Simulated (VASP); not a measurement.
Input of a VASP 6.6.1 run:

Contents of INCAR:

```
SYSTEM = Ba2SO
PREC = Accurate
ENCUT = 600
EDIFF = 1E-6
ISMEAR = 0
SIGMA = 0.01
LREAL = .FALSE.
LASPH = .TRUE.
NELM = 120
ALGO = Normal
ISIF = 2
LWAVE = .FALSE.
LCHARG = .TRUE.
GGA = PE
LELF = .TRUE.
LVHAR = .TRUE.
NBANDS = 24
GGA_COMPAT = .FALSE.
```

KPOINTS

```
Automatic mesh
0
G
  4 4 4
  0 0 0
```

Contents of POSCAR:

```
Ba2SO
1.0
    2.1028714377      1.2140933906      6.9497273848
   -2.1028714377      1.2140933906      6.9497273848
    0.0000000000     -2.4281867812      6.9497273848
O S Ba
1 1 2
Direct
    1.0000000000      0.0000000000      0.0000000000
    0.5000000000      0.5000000000      0.5000000000
    0.2611685106      0.2611685106      0.2611685106
    0.7388314894      0.7388314894      0.7388314894
```

Potentials or basis: VASP PAW PBE potentials, release 64 (O, S, Ba_sv).

Launch:

```bash
$ cat potpaw_PBE.64/O/POTCAR potpaw_PBE.64/S/POTCAR potpaw_PBE.64/Ba_sv/POTCAR > POTCAR
$ mpirun -np 1 vasp_std > vasp.out
```

(1) Predict the pressure.

(2) Predict the band gap on the k mesh.

(3) Estimate the largest force.

Answers

(1) 1.5 GPa.

(2) 1.96 eV (least direct gap 2.08 eV).

(3) 0.155 eV/Å.

Caveat: the k points lie up to 0.44 Å⁻¹ apart; spin-orbit coupling is left out, which moves the levels of the heavy elements.

Run time: the PBE single point behind this (4 atoms in its input) took 1.7 min of wall time on one MPI rank of Intel Xeon (Emerald Rapids). The host was shared with other jobs, which can slow a run.
